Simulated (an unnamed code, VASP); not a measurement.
**Two plane-wave programs on Li**

```
CELL_PARAMETERS angstrom
2.86019 0.00000 0.00000
-1.43010 2.47700 0.00000
0.00000 0.00000 4.63351
ATOMIC_POSITIONS crystal
Li 0.33333 0.66667 0.25000
Li 0.66667 0.33333 0.75000
```

Alike in both runs: task relaxation of cell and atoms; functional PBE; k mesh 16 × 16 × 9; occupations fermi-dirac, width 0.05 eV; no spin polarisation.

```csv
,VASP,unnamed code
version,VASP 6.6.1,unnamed code
potentials or method,"VASP PAW PBE potentials, release 64 (Li_sv)","PAW with the unnamed code's default frozen-core files, scalar-relativistic"
plane-wave cutoff (eV),600,420
valence electrons in the cell,6,6
```

```tsv
	VASP	unnamed code	unnamed code less VASP
relaxed volume (Å³/atom)	20.12	20.18	+0.063
relaxed cell length with the largest relative difference (Å)	4.989	4.995	+0.0059
```

Noted on VASP's run: the cutoff is short for stress, so the pressure is rough; the volume moved by over 15 %.

Cost of the runs:

- unnamed code: 6.8 s of wall time on 1 thread of an Intel Xeon Platinum 8488C (Sapphire Rapids), started by `dft run input.yaml --threads 1 --pin off --max-ram 2048MiB --backend cpu --events-out ev --progress --plain --runs-dir out`.

Each time is that of a single run on a shared host, so it is rough. The unnamed code's time covers its whole relaxation, of 5 steps. The unnamed code was a development build. These times show the scale of the cost.
